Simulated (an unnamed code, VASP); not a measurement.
# ZnO: VASP beside the unnamed code

```
Zn O
1.0
     3.27074    0.00000    0.00000
    -1.63537    2.83254    0.00000
     0.00000    0.00000   17.50000
Zn O
2 2
Direct
  0.33333 0.66667 0.25714
  0.00000 0.00000 0.56000
  0.66667 0.33333 0.25714
  0.33333 0.66667 0.56000
```

Alike in both runs: task single point; functional PBE; dispersion D3(BJ); k mesh 9 × 9 × 1; occupations gaussian, width 0.05 eV; no spin polarisation.

|  | VASP | unnamed code |
| --- | --- | --- |
| version | VASP 6.6.1 | unnamed code |
| potentials or method | VASP PAW PBE potentials, release 64 (Zn, O), cutoff 520 eV | scalar-relativistic, plane waves, PAW |
| valence electrons in the cell | 36 | 36 |

The unnamed code gave:

| Quantity | Value |
| --- | --- |
| gap on the k mesh at the Fermi level (eV) | 1.48 |
| least direct gap on the mesh (eV) | 1.48 |
| rms of the force components (eV/Å) | 0.011 |

Which values does VASP return?

gap on the k mesh at the Fermi level (eV): 1.49; least direct gap on the mesh (eV): 1.49; rms of the force components (eV/Å): 0.011.

Cost of the runs:

- unnamed code: 3.2 s of wall time on 1 thread of an Arm Neoverse V2, started by `dft run input.yaml --threads 1 --pin off --max-ram 3072MiB --backend cpu --events-out ev --progress --plain --runs-dir out`.

Each run was timed once on a host shared with other jobs, which can slow it. A time includes anything else that the run computed. The unnamed code was a development build.
